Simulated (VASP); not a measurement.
# HfB in VASP: further runs

Runs on HfB. Level: PBEsol. Tasks: single point.

Everything below comes from runs of VASP 6.6.1. Logs are shortened: lines on timing, memory, paths and dates and some standing lists are left out, and cuts for length are marked.

## 1. The cell of the first run

It takes space group I4/mmm (No. 139, tetragonal). The conventional cell has a = 3.284 Å, b = 3.284 Å, c = 4.874 Å, α = 90.00°, β = 90.00°, γ = 90.00°. Hf (site symmetry 4/mmm) has 6 B at 2.32 to 2.44 Å within 3.1 Å. Within 3.1 Å of B (site symmetry 4/mmm) lie 6 Hf at 2.32 to 2.44 Å.

## 2. Single point, PBEsol (biaxial strain in the a-b plane: -3.0 %)

Contents of INCAR:

```
SYSTEM = HfB
  PREC = Accurate
  ENCUT = 520
  EDIFF = 1E-6
  ISMEAR = 0
  SIGMA = 0.1
  LREAL = .False.
  LASPH = .True.
  NELM = 100
  ALGO = Normal
  ISIF = 2
  LWAVE = .False.
  LCHARG = .False.
  GGA = PS
  NBANDS = 21
```

Contents of KPOINTS:

```
Automatic mesh
0
Gamma
  16 16 12
  0 0 0
```

Contents of POSCAR:

```
HfB
1.0
    2.3221292740      2.3221292740      0.0000000000
   -2.3221292740      2.3221292740      0.0000000000
    0.0000000000      0.0000000000      4.8740775276
Hf B
2 2
Direct
    0.5000000000      0.5000000000      0.0000000000
    0.0000000000      0.0000000000      0.5000000000
    0.0000000000      0.0000000000      0.0000000000
    0.5000000000      0.5000000000      0.5000000000
```

Potentials or basis: VASP PAW PBE potentials, release 64 (Hf_pv, B).

Command:

```console
$ cat potpaw_PBE.64/Hf_pv/POTCAR potpaw_PBE.64/B/POTCAR > POTCAR
$ mpirun -np 1 vasp_std > vasp.out
```

OUTCAR:

```text
SYSTEM = HfB
   PREC = Accurate
   ENCUT = 520
   EDIFF = 1E-6
   ISMEAR = 0
   LREAL = .False.
   LASPH = .True.
   NELM = 100
   ISIF = 2
   GGA = PS

 ion  position               nearest neighbor table
   1  0.500  0.500  0.000-   3 2.32   3 2.32   3 2.32   3 2.32   4 2.44   4 2.44   2 3.37   2 3.37
                             2 3.37   2 3.37   2 3.37   2 3.37   2 3.37   2 3.37
   2  0.000  0.000  0.500-   4 2.32   4 2.32   4 2.32   4 2.32   3 2.44   3 2.44   1 3.37   1 3.37
                             1 3.37   1 3.37   1 3.37   1 3.37   1 3.37   1 3.37
   3  0.000  0.000  0.000-   1 2.32   1 2.32   1 2.32   1 2.32   2 2.44   2 2.44
   4  0.500  0.500  0.500-   2 2.32   2 2.32   2 2.32   2 2.32   1 2.44   1 2.44

  LATTYP: Found a simple tetragonal cell.
 ALAT       =     3.2839867129
 C/A-ratio  =     1.4841952644

  Lattice vectors:

 A1 = (   2.3221292740,   2.3221292740,   0.0000000000)
 A2 = (  -2.3221292740,   2.3221292740,   0.0000000000)
 A3 = (   0.0000000000,   0.0000000000,   4.8740775276)

Analysis of symmetry for initial positions (statically):
=====================================================================
 Subroutine PRICEL returns following result:

  LATTYP: Found a body centered tetragonal cell.
 ALAT       =     3.2839867129
 C/A-ratio  =     1.4841952644

  Lattice vectors:

 A1 = (   2.3221292740,   0.0000000000,  -2.4370387638)
 A2 = (  -2.3221292740,   0.0000000000,  -2.4370387638)
 A3 = (   0.0000000000,   2.3221292740,   2.4370387638)

   2 primitive cells build up your supercell.

 Routine SETGRP: Setting up the symmetry group for a
 simple tetragonal supercell.

 Subroutine GETGRP returns: Found 16 space group operations
 (whereof 16 operations were pure point group operations)
 out of a pool of 16 trial point group operations.

The static configuration has the point symmetry D_4h.

Analysis of symmetry for dynamics (positions and initial velocities):
=====================================================================
 Subroutine PRICEL returns following result:

  LATTYP: Found a body centered tetragonal cell.
 ALAT       =     3.2839867129
 C/A-ratio  =     1.4841952644

  Lattice vectors:

 A1 = (   2.3221292740,   0.0000000000,  -2.4370387638)
 A2 = (  -2.3221292740,   0.0000000000,  -2.4370387638)
 A3 = (   0.0000000000,   2.3221292740,   2.4370387638)

   2 primitive cells build up your supercell.

 Routine SETGRP: Setting up the symmetry group for a
 simple tetragonal supercell.

 Subroutine GETGRP returns: Found 16 space group operations
 (whereof 16 operations were pure point group operations)
 out of a pool of 16 trial point group operations.

The dynamic configuration has the point symmetry D_4h.

 Subroutine INISYM returns: Found 16 space group operations
 (whereof 16 operations are pure point group operations),
 and found     2 'primitive' translations

----------------------------------------------------------------------------------------

                                     Primitive cell

  volume of cell :      26.2824

  direct lattice vectors                    reciprocal lattice vectors
     2.322129274  0.000000000 -2.437038764     0.215319623  0.215319623 -0.205167028
    -2.322129274  0.000000000 -2.437038764    -0.215319623  0.215319623 -0.205167028
     0.000000000  2.322129274  2.437038764     0.000000000  0.430639246  0.000000000

  length of vectors
     3.366220774  3.366220774  3.366220774     0.367176510  0.367176510  0.430639246

  position of ions in fractional coordinates (direct lattice)
     0.500000000  0.500000000  0.000000000
     0.000000000  0.000000000  0.000000000

  ion indices of the primitive-cell ions
   primitive index   ion index
                 1           1
                 2           4

----------------------------------------------------------------------------------------

 KPOINTS: Automatic mesh

Automatic generation of k-mesh.
 Grid dimensions read from file:
 generate k-points for:   16   16   12

 Generating k-lattice:

  Cartesian coordinates                     Fractional coordinates (reciprocal lattice)
     0.013457476  0.013457476  0.000000000     0.062500000  0.000000000  0.000000000
    -0.013457476  0.013457476  0.000000000     0.000000000  0.062500000  0.000000000
     0.000000000  0.000000000  0.017097252     0.000000000  0.000000000  0.083333333

  Length of vectors
     0.019031746  0.019031746  0.017097252

  Shift w.r.t. Gamma in fractional coordinates (k-lattice)
     0.000000000  0.000000000  0.000000000

 Subroutine IBZKPT returns following result:
 ===========================================

 Found    315 irreducible k-points:

 Following reciprocal coordinates:
            Coordinates               Weight
  0.000000  0.000000  0.000000      1.000000
  0.062500  0.000000  0.000000      4.000000
  0.125000  0.000000  0.000000      4.000000
  0.187500  0.000000  0.000000      4.000000
  0.250000  0.000000  0.000000      4.000000
  0.312500  0.000000  0.000000      4.000000
[... 16 lines left out ...]
  0.437500  0.125000  0.000000      8.000000
  0.500000  0.125000  0.000000      4.000000
 [... further k-points ...]
   k-points           NKPTS =    315   k-points in BZ     NKDIM =    315   number of bands    NBANDS=     21
   number of dos      NEDOS =    301   number of ions     NIONS =      4
   total plane-waves  NPLWV =  20736
   dimension x,y,z NGX =    24 NGY =   24 NGZ =   36
   dimension x,y,z NGXF=    48 NGYF=   48 NGZF=   72
   ions per type =               2   2
   NGX,Y,Z   is equivalent  to a cutoff of  12.15, 12.15, 12.28 a.u.
   NGXF,Y,Z  is equivalent  to a cutoff of  24.30, 24.30, 24.56 a.u.
 SYSTEM =  HfB
   PREC   = accura    normal or accurate (medium, high low for compatibility)
   ISTART =      0    job   : 0-new  1-cont  2-samecut
   ICHARG =      2    charge: 1-file 2-atom 10-const
   ISPIN  =      1    spin polarized calculation?
   LNONCOLLINEAR =      F non collinear calculations
   LSORBIT =      F    spin-orbit coupling
   LASPH  =      T    aspherical Exc in radial PAW
   ENCUT  =  520.0 eV  38.22 Ry    6.18 a.u.   6.11  6.11  9.06*2*pi/ulx,y,z
   NELM   =    100;   NELMIN=  2; NELMDL= -5     # of ELM steps
   EDIFF  = 0.1E-05   stopping-criterion for ELM
   LREAL  =      F    real-space projection
   EDIFFG = 0.1E-04   stopping-criterion for IOM
   NSW    =      0    number of steps for IOM
   IBRION =     -1    ionic relax: 0-MD 1-quasi-New 2-CG
   NFREE  =      0    steps in history (QN), initial steepest desc. (CG)
   ISIF   =      2    stress and relaxation
   ISYM   =      2    0-nonsym 1-usesym 2-fastsym
   POTIM  = 0.5000    time-step for ionic-motion
   TEBEG  =    0.0;   TEEND  =   0.0 temperature during run
   PSTRESS=    0.0 pullay stress
   NELECT =      26.0000    total number of electrons
   NUPDOWN=      -1.0000    fix difference up-down
   EMIN   =  10.00;   EMAX   =-10.00  energy-range for DOS
   EFERMI =   0.00;   METHOD = LEGACY
   ISMEAR =     0;   SIGMA  =   0.10  broadening in eV -4-tet -1-fermi 0-gaus
   EFERMI_NEDOS =   21; number of points for ismear=-14 and -15
   IALGO  =     38    algorithm
   IMIX   =      4    mixing-type and parameters
     AMIX     =   0.40;   BMIX     =  1.00
     AMIX_MAG =   1.60;   BMIX_MAG =  1.00
  volume/ion in A,a.u.               =      13.14        88.68
  Fermi-wavevector in a.u.,A,eV,Ry     =   1.294695  2.446619 22.806571  1.676236
  Thomas-Fermi vector in A             =   2.426262
   LORBIT       =      0    0 simple, 1 ext, 2 COOP (PROOUT), +10 PAW based schemes
   GGA     = PS    functional components
   LHFCALC =     F    Hartree Fock is set to
   AEXX    =    0.0000 exact exchange contribution
   IVDW    =     0    specifies the selected vdW correction
   LEPSILON=     F    determine dielectric tensor
   LRPA    =     F    only Hartree local field effects (RPA)
 non-spin polarized calculation
 Gauss-broadening in eV      SIGMA  =   0.10
  energy-cutoff  :      520.00
  volume of cell :       52.56
 maximum number of plane-waves:      1444
   NGX = 13   NGY = 13   NGZ = 19

 number of electron      26.0000009 magnetization

 Free energy of the ion-electron system (eV)
  ---------------------------------------------------
  ext. energy  EPLUGINS =         0.00000000
  ---------------------------------------------------
  free energy    TOTEN  =       -36.64917400 eV

  energy without entropy =      -36.63859421  energy(sigma->0) =      -36.64388411

 E-fermi :   4.5908     XC(G=0): -12.0980

 val. band max:        4.5892167275   @ k =   0.2500   0.0000   0.3333
 cond. band min:       4.5934511121   @ k =   0.2500   0.0625   0.1667
 fundamental gap:      0.0042343846
 Fermi energy:         4.5907619592

 k-point     1 :       0.0000    0.0000    0.0000
  band No.  band energies     occupation
      1     -24.5232      2.00000
      2     -24.1653      2.00000
      3     -24.1653      2.00000
      4     -24.0082      2.00000
      5     -23.9877      2.00000
      6     -23.9877      2.00000
[... 13 lines left out ...]
     20       8.8339      0.00000
     21      10.3819      0.00000

 k-point     2 :       0.0625    0.0000    0.0000
  band No.  band energies     occupation
      1     -24.5171      2.00000
      2     -24.1778      2.00000
      3     -24.1619      2.00000
      4     -24.0118      2.00000
      5     -24.0041      2.00000
      6     -23.9875      2.00000
[... 13 lines left out ...]
     20       9.9037      0.00000
     21      10.7740      0.00000

 k-point     3 :       0.1250    0.0000    0.0000
  band No.  band energies     occupation
      1     -24.4990      2.00000
      2     -24.2130      2.00000
      3     -24.1518      2.00000
      4     -24.0507      2.00000
      5     -24.0228      2.00000
      6     -23.9874      2.00000
[... 13 lines left out ...]
     20      11.2208      0.00000
     21      11.7026      0.00000
[... 457 lines left out ...]
 k-point    23 :       0.4375    0.1250    0.0000
  band No.  band energies     occupation
      1     -24.4446      2.00000
      2     -24.4152      2.00000
      3     -24.2756      2.00000
      4     -24.1821      2.00000
      5     -24.0929      2.00000
      6     -24.0605      2.00000
[... 13 lines left out ...]
     20      12.0261      0.00000
     21      12.1181      0.00000

 k-point    24 :       0.5000    0.1250    0.0000
  band No.  band energies     occupation
      1     -24.4433      2.00000
      2     -24.4433      2.00000
      3     -24.2276      2.00000
      4     -24.2276      2.00000
      5     -24.0749      2.00000
      6     -24.0749      2.00000
[... 13 lines left out ...]
     20      11.8489      0.00000
     21      11.9928      0.00000

 [... further k-points ...]

------------------------ aborting loop because EDIFF is reached ----------------------------------------

  FORCE on cell =-STRESS in cart. coord.  units (eV):
  Direction    XX          YY          ZZ          XY          YZ          ZX
  --------------------------------------------------------------------------------------
  -------------------------------------------------------------------------------------
  Total        5.3973636      5.3973636     -1.1825603      0.0000000      0.0000000      0.0000000
  in kB      164.5117970    164.5117970    -36.0444723      0.0000000      0.0000000      0.0000000
  external PRESSURE =      97.6597072 kB  Pullay stress =       0.0000000 kB

 VOLUME and BASIS-vectors are now :
 -----------------------------------------------------------------------------
  energy-cutoff  :      520.00
  volume of cell :       52.56
      direct lattice vectors                 reciprocal lattice vectors
     2.322129274  2.322129274  0.000000000     0.215319623  0.215319623  0.000000000
    -2.322129274  2.322129274  0.000000000    -0.215319623  0.215319623  0.000000000
     0.000000000  0.000000000  4.874077528     0.000000000  0.000000000  0.205167028

 POSITION                                       TOTAL-FORCE (eV/Angst)
 -----------------------------------------------------------------------------------
      0.00000      2.32213      0.00000         0.000000      0.000000     -0.000000
      0.00000      0.00000      2.43704         0.000000     -0.000000      0.000000
      0.00000      0.00000      0.00000        -0.000000     -0.000000      0.000000
      0.00000      2.32213      2.43704         0.000000      0.000000      0.000000
 -----------------------------------------------------------------------------------
    total drift:                                0.000000     -0.000000     -0.000000

  FREE ENERGIE OF THE ION-ELECTRON SYSTEM (eV)
  ---------------------------------------------------
  free  energy   TOTEN  =       -36.6491740037 eV

  energy  without entropy=      -36.6385942085  energy(sigma->0) =      -36.64388411
```

Wall time 4.6 min (1 thread of Intel Xeon 8259CL, shared host); peak memory 0.4 GiB.

What came out:

| Quantity | Value |
| --- | --- |
| Free energy | -36.6492 eV |
| Pressure | 9.8 GPa |
| Band gap on the k mesh | zero (bands 13 and 14 overlap by 3.48 eV) |

Caveat: the cell differs from its parent crystal (biaxial strain in the a-b plane: -3.0 %); the cell stands under pressure; the PAW data sets were made with another functional, which shifts forces and pressure a little; spin-orbit coupling is left out, which moves the levels of the heavy elements.

(Continued in part 2 of 2.)
